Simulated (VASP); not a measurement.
# Al2SbP3 (P1) in VASP: single point with PBEsol

Aim: the single point of Al2SbP3 with PBEsol.

All numbers are computed with VASP 6.6.1; they aren't measurements. Logs are shortened: lines on timing, memory, paths and dates and some standing lists are left out, and cuts for length are marked.

**1. The cell of the first run**

The typed cell holds 6 atoms: a = 5.347 Å, b = 5.274 Å, c = 6.007 Å, α = 120.80°, β = 122.24°, γ = 54.45°.

**2. Single point, PBEsol**

Contents of INCAR:

```
PREC     = Accurate       # precision mode
ENCUT    = 500            # plane-wave cutoff, eV
EDIFF    = 1E-6           # SCF threshold, eV
ISMEAR   = -1             # smearing method
SIGMA    = 0.05           # smearing width, eV
LREAL    = F              # projectors in reciprocal space
LASPH    = T              # aspherical terms in the spheres
NELM     = 120            # most SCF steps
ALGO     = Normal         # electronic algorithm
ISIF     = 2              # what is computed and relaxed
LWAVE    = F              # write WAVECAR
LCHARG   = F              # write CHGCAR
GGA      = PS             # functional
NBANDS   = 22             # bands
GGA_COMPAT= F
```

Contents of KPOINTS:

```
Automatic mesh
0
Gamma
  4 4 4
```

Contents of POSCAR:

```
Al2SbP3
1.0
    4.7212891654     -2.4697043663      0.4486878663
    4.6746248238      2.3888654078      0.5072287523
   -4.0046468060      0.0960427801      4.4758537839
Al Sb P
2 1 3
Direct
    0.5724585205      0.5409698021      0.7792892930
    0.4193412752      0.4357434685      0.1054467883
    0.1011091816      0.0872183840      0.5991342517
    0.7125363026      0.7488881063      0.2768766093
    0.9593956958      0.9813308018      0.9763646668
    0.3051321402      0.2292180719      0.3075666188
```

Potentials or basis: VASP PAW PBE potentials, release 64 (Al, Sb, P).

Command:

```console
$ cat potpaw_PBE.64/Al/POTCAR potpaw_PBE.64/Sb/POTCAR potpaw_PBE.64/P/POTCAR > POTCAR
$ mpirun -np 1 vasp_std > vasp.out
```

OUTCAR:

```text
PREC = Accurate
   ENCUT = 500
   EDIFF = 1E-6
   ISMEAR = -1
   LREAL = F
   LASPH = T
   NELM = 120
   ISIF = 2
   GGA = PS

 ion  position               nearest neighbor table
   1  0.572  0.541  0.779-   4 2.43   6 2.53   3 2.76   3 2.77   2 2.86   5 2.87
   2  0.419  0.436  0.105-   4 2.41   6 2.44   5 2.64   5 2.67   3 2.81   1 2.86   3 3.41   3 3.42

   3  0.101  0.087  0.599-   1 2.76   1 2.77   4 2.78   2 2.81   6 3.02   5 3.10   5 3.19   2 3.41
                             2 3.42
   4  0.713  0.749  0.277-   6 2.17   2 2.41   1 2.43   6 2.72   3 2.78
   5  0.959  0.981  0.976-   6 2.30   2 2.64   2 2.67   1 2.87   3 3.10   3 3.19
   6  0.305  0.229  0.308-   4 2.17   5 2.30   2 2.44   1 2.53   4 2.72   3 3.02

  LATTYP: Found a triclinic cell.
 ALAT       =     5.2740948216
 B/A-ratio  =     1.4510759137
 C/A-ratio  =     0.9213233130
 COS(alpha) =     0.0037719448
 COS(beta)  =     0.4455362513
 COS(gamma) =     0.6935425076

  Lattice vectors:

 A1 = (  -4.6746248238,  -2.3888654078,  -0.5072287523)
 A2 = (  -5.3912671832,  -0.0152038216,  -5.4317704025)
 A3 = (   0.0466643416,  -4.8585697741,  -0.0585408860)

Analysis of symmetry for initial positions (statically):
=====================================================================
 Subroutine PRICEL returns:
 Original cell was already a primitive cell.

 Routine SETGRP: Setting up the symmetry group for a
 triclinic supercell.

 Subroutine GETGRP returns: Found  1 space group operations
 (whereof  1 operations were pure point group operations)
 out of a pool of  2 trial point group operations.

The static configuration has the point symmetry C_1 .

Analysis of symmetry for dynamics (positions and initial velocities):
=====================================================================
 Subroutine PRICEL returns:
 Original cell was already a primitive cell.

 Routine SETGRP: Setting up the symmetry group for a
 triclinic supercell.

 Subroutine GETGRP returns: Found  1 space group operations
 (whereof  1 operations were pure point group operations)
 out of a pool of  2 trial point group operations.

The dynamic configuration has the point symmetry C_1 .

 Subroutine INISYM returns: Found  1 space group operations
 (whereof  1 operations are pure point group operations),
 and found     1 'primitive' translations

----------------------------------------------------------------------------------------

                                     Primitive cell

  volume of cell :     111.4350

  direct lattice vectors                    reciprocal lattice vectors
     4.721289165 -2.469704366  0.448687866     0.095513065 -0.205987465  0.089877757
     4.674624824  2.388865408  0.507228752     0.099583890  0.205757978  0.084684790
    -4.004646806  0.096042780  4.475853784    -0.020860236 -0.002668158  0.204814193

  length of vectors
     5.347086295  5.274094822  6.006636942     0.244195808  0.243772046  0.205891044

  position of ions in fractional coordinates (direct lattice)
     0.572458520  0.540969802  0.779289293
     0.419341275  0.435743469  0.105446788
     0.101109182  0.087218384  0.599134252
     0.712536303  0.748888106  0.276876609
     0.959395696  0.981330802  0.976364667
     0.305132140  0.229218072  0.307566619

  ion indices of the primitive-cell ions
   primitive index   ion index
                 1           1
                 2           2
                 3           3
                 4           4
                 5           5
                 6           6

----------------------------------------------------------------------------------------

 KPOINTS: Automatic mesh

Automatic generation of k-mesh.
 Grid dimensions read from file:
 generate k-points for:    4    4    4

 Generating k-lattice:

  Cartesian coordinates                     Fractional coordinates (reciprocal lattice)
     0.023878266 -0.051496866  0.022469439     0.250000000  0.000000000 -0.000000000
     0.024895972  0.051439495  0.021171197     0.000000000  0.250000000  0.000000000
    -0.005215059 -0.000667040  0.051203548     0.000000000  0.000000000  0.250000000

  Length of vectors
     0.061048952  0.060943011  0.051472761

  Shift w.r.t. Gamma in fractional coordinates (k-lattice)
     0.000000000  0.000000000  0.000000000

 Subroutine IBZKPT returns following result:
 ===========================================

 Found     36 irreducible k-points:

 Following reciprocal coordinates:
            Coordinates               Weight
  0.000000  0.000000  0.000000      1.000000
  0.250000  0.000000 -0.000000      2.000000
  0.500000  0.000000 -0.000000      1.000000
  0.000000  0.250000 -0.000000      2.000000
  0.250000  0.250000 -0.000000      2.000000
  0.500000  0.250000  0.000000      2.000000
[... 16 lines left out ...]
 -0.000000 -0.250000  0.250000      2.000000
  0.250000 -0.250000  0.250000      2.000000
 [... further k-points ...]
   k-points           NKPTS =     36   k-points in BZ     NKDIM =     36   number of bands    NBANDS=     22
   number of dos      NEDOS =    301   number of ions     NIONS =      6
   total plane-waves  NPLWV =  76800
   dimension x,y,z NGX =    40 NGY =   40 NGZ =   48
   dimension x,y,z NGXF=    80 NGYF=   80 NGZF=   96
   ions per type =               2   1   3
   NGX,Y,Z   is equivalent  to a cutoff of  12.44, 12.61, 13.28 a.u.
   NGXF,Y,Z  is equivalent  to a cutoff of  24.87, 25.22, 26.57 a.u.
 SYSTEM =  unknown system
   PREC   = accura    normal or accurate (medium, high low for compatibility)
   ISTART =      0    job   : 0-new  1-cont  2-samecut
   ICHARG =      2    charge: 1-file 2-atom 10-const
   ISPIN  =      1    spin polarized calculation?
   LNONCOLLINEAR =      F non collinear calculations
   LSORBIT =      F    spin-orbit coupling
   LASPH  =      T    aspherical Exc in radial PAW
   ENCUT  =  500.0 eV  36.75 Ry    6.06 a.u.   9.75  9.62 10.95*2*pi/ulx,y,z
   NELM   =    120;   NELMIN=  2; NELMDL= -5     # of ELM steps
   EDIFF  = 0.1E-05   stopping-criterion for ELM
   LREAL  =      F    real-space projection
   EDIFFG = 0.1E-04   stopping-criterion for IOM
   NSW    =      0    number of steps for IOM
   IBRION =     -1    ionic relax: 0-MD 1-quasi-New 2-CG
   NFREE  =      0    steps in history (QN), initial steepest desc. (CG)
   ISIF   =      2    stress and relaxation
   ISYM   =      2    0-nonsym 1-usesym 2-fastsym
   POTIM  = 0.5000    time-step for ionic-motion
   TEBEG  =    0.0;   TEEND  =   0.0 temperature during run
   PSTRESS=    0.0 pullay stress
   NELECT =      26.0000    total number of electrons
   NUPDOWN=      -1.0000    fix difference up-down
   EMIN   =  10.00;   EMAX   =-10.00  energy-range for DOS
   EFERMI =   0.00;   METHOD = LEGACY
   ISMEAR =    -1;   SIGMA  =   0.05  broadening in eV -4-tet -1-fermi 0-gaus
   EFERMI_NEDOS =   21; number of points for ismear=-14 and -15
   IALGO  =     38    algorithm
   IMIX   =      4    mixing-type and parameters
     AMIX     =   0.40;   BMIX     =  1.00
     AMIX_MAG =   1.60;   BMIX_MAG =  1.00
  volume/ion in A,a.u.               =      18.57       125.33
  Fermi-wavevector in a.u.,A,eV,Ry     =   1.007841  1.904544 13.820034  1.015744
  Thomas-Fermi vector in A             =   2.140671
   LORBIT       =      0    0 simple, 1 ext, 2 COOP (PROOUT), +10 PAW based schemes
   GGA     = PS    functional components
   LHFCALC =     F    Hartree Fock is set to
   AEXX    =    0.0000 exact exchange contribution
   IVDW    =     0    specifies the selected vdW correction
   LEPSILON=     F    determine dielectric tensor
   LRPA    =     F    only Hartree local field effects (RPA)
 non-spin polarized calculation
  energy-cutoff  :      500.00
  volume of cell :      111.43
 maximum number of plane-waves:      2850
 NGX is ok and might be reduce to    40

 number of electron      26.0000000 magnetization

 Free energy of the ion-electron system (eV)
  ---------------------------------------------------
  ext. energy  EPLUGINS =         0.00000000
  ---------------------------------------------------
  free energy    TOTEN  =       -29.66060286 eV

  energy without entropy =      -29.64913817  energy(sigma->0) =      -29.65487052

 E-fermi :   7.7590     XC(G=0): -10.3793

 val. band max:        7.7533721438   @ k =   0.2500   0.5000   0.2500
 cond. band min:       7.7762863073   @ k =   0.2500   0.0000   0.5000
 fundamental gap:      0.0229141634
 Fermi energy:         7.7590092601

 k-point     1 :       0.0000    0.0000    0.0000
  band No.  band energies     occupation
      1      -6.6690      2.00000
      2      -2.0323      2.00000
      3      -1.4046      2.00000
      4      -0.5134      2.00000
      5       1.7510      2.00000
      6       2.1933      2.00000
[... 14 lines left out ...]
     21      13.5872      0.00000
     22      13.9534      0.00000

 k-point     2 :       0.2500    0.0000   -0.0000
  band No.  band energies     occupation
      1      -6.2320      2.00000
      2      -3.0149      2.00000
      3      -1.5359      2.00000
      4      -0.9022      2.00000
      5       1.4797      2.00000
      6       1.9353      2.00000
[... 14 lines left out ...]
     21      13.2270      0.00000
     22      14.1919      0.00000

 k-point     3 :       0.5000    0.0000   -0.0000
  band No.  band energies     occupation
      1      -5.3504      2.00000
      2      -4.3285      2.00000
      3      -1.5978      2.00000
      4      -1.4797      2.00000
      5       1.5564      2.00000
      6       1.8477      2.00000
[... 14 lines left out ...]
     21      13.3496      0.00000
     22      13.8774      0.00000

 k-point     4 :       0.0000    0.2500   -0.0000
  band No.  band energies     occupation
      1      -6.2728      2.00000
      2      -2.5080      2.00000
      3      -1.9872      2.00000
      4      -1.0526      2.00000
      5       1.5779      2.00000
      6       2.1329      2.00000
[... 14 lines left out ...]
     21      13.2012      0.00000
     22      14.0478      0.00000

 k-point     5 :       0.2500    0.2500   -0.0000
  band No.  band energies     occupation
      1      -6.2910      2.00000
      2      -3.1200      2.00000
      3      -1.2067      2.00000
      4      -0.6967      2.00000
      5       0.9092      2.00000
      6       1.3947      2.00000
[... 417 lines left out ...]
 k-point    22 :      -0.2500    0.5000    0.2500
  band No.  band energies     occupation
      1      -5.9259      2.00000
      2      -3.0182      2.00000
      3      -2.3621      2.00000
      4      -1.4129      2.00000
      5       1.4205      2.00000
      6       2.2686      2.00000
[... 14 lines left out ...]
     21      13.0620      0.00000
     22      13.5059      0.00000

 k-point    23 :      -0.0000   -0.2500    0.2500
  band No.  band energies     occupation
      1      -6.1996      2.00000
      2      -2.7457      2.00000
      3      -1.6739      2.00000
      4      -1.5244      2.00000
      5       1.1748      2.00000
      6       2.0430      2.00000
[... 14 lines left out ...]
     21      13.6326      0.00000
     22      14.2952      0.00000

 k-point    24 :       0.2500   -0.2500    0.2500
  band No.  band energies     occupation
      1      -5.3764      2.00000
      2      -4.0633      2.00000
      3      -1.8723      2.00000
      4      -1.7476      2.00000
      5       1.0334      2.00000
      6       1.9878      2.00000
[... 14 lines left out ...]
     21      13.1896      0.00000
     22      13.6160      0.00000

 [... further k-points ...]

------------------------ aborting loop because EDIFF is reached ----------------------------------------

  FORCE on cell =-STRESS in cart. coord.  units (eV):
  Direction    XX          YY          ZZ          XY          YZ          ZX
  --------------------------------------------------------------------------------------
  -------------------------------------------------------------------------------------
  Total        0.0333329      0.0777687      0.0276406      0.0045059      0.0175566      0.0082482
  in kB        0.4792501      1.1181346      0.3974076      0.0647850      0.2524239      0.1185895
  external PRESSURE =       0.6649308 kB  Pullay stress =       0.0000000 kB

 VOLUME and BASIS-vectors are now :
 -----------------------------------------------------------------------------
  energy-cutoff  :      500.00
  volume of cell :      111.43
      direct lattice vectors                 reciprocal lattice vectors
     4.721289165 -2.469704366  0.448687866     0.095513065 -0.205987465  0.089877757
     4.674624824  2.388865408  0.507228752     0.099583890  0.205757978  0.084684790
    -4.004646806  0.096042780  4.475853784    -0.020860236 -0.002668158  0.204814193

 POSITION                                       TOTAL-FORCE (eV/Angst)
 -----------------------------------------------------------------------------------
      2.11079     -0.04665      4.01924        -0.012609     -0.001860      0.014243
      3.59449      0.01541      0.88114         0.003925     -0.006259      0.007184
     -1.51424      0.01619      2.77124         0.021394      0.002577     -0.019152
      5.75607      0.05583      1.93882        -0.002371      0.026923      0.001925
      5.20694      0.06862      5.29829        -0.000812     -0.003186      0.013140
      1.28043     -0.17648      1.62980        -0.009527     -0.018195     -0.017340
 -----------------------------------------------------------------------------------
    total drift:                               -0.000205      0.000211      0.000131

  FREE ENERGIE OF THE ION-ELECTRON SYSTEM (eV)
  ---------------------------------------------------
  free  energy   TOTEN  =       -29.6606028630 eV

  energy  without entropy=      -29.6491381691  energy(sigma->0) =      -29.65487052
```

It took 2.3 min on 1 thread of Intel Xeon Platinum 8375C at 2.90GHz (Ice Lake), shared host; peak memory 0.29 GiB.

Results:

- Free energy: -29.6606 eV
- Pressure: 0.1 GPa
- Largest force: 0.029 eV/Å
- Band gap on the k mesh: zero (bands 13 and 14 overlap by 0.81 eV)

Forces on the atoms (eV/Å):
```
Al  -0.013 -0.002  0.014
Al   0.004 -0.006  0.007
Sb   0.021  0.003 -0.019
P   -0.002  0.027  0.002
P   -0.001 -0.003  0.013
P   -0.010 -0.018 -0.017
```

Caveat: the k points lie up to 0.38 Å⁻¹ apart, too coarse for converged energies and pressures of a metal; the PAW data sets were made with another functional, which shifts forces and pressure a little; spin-orbit coupling is left out, which moves the levels of the heavy elements.

The gap in the log of VASP goes by the Fermi energy; the results here count the filled bands.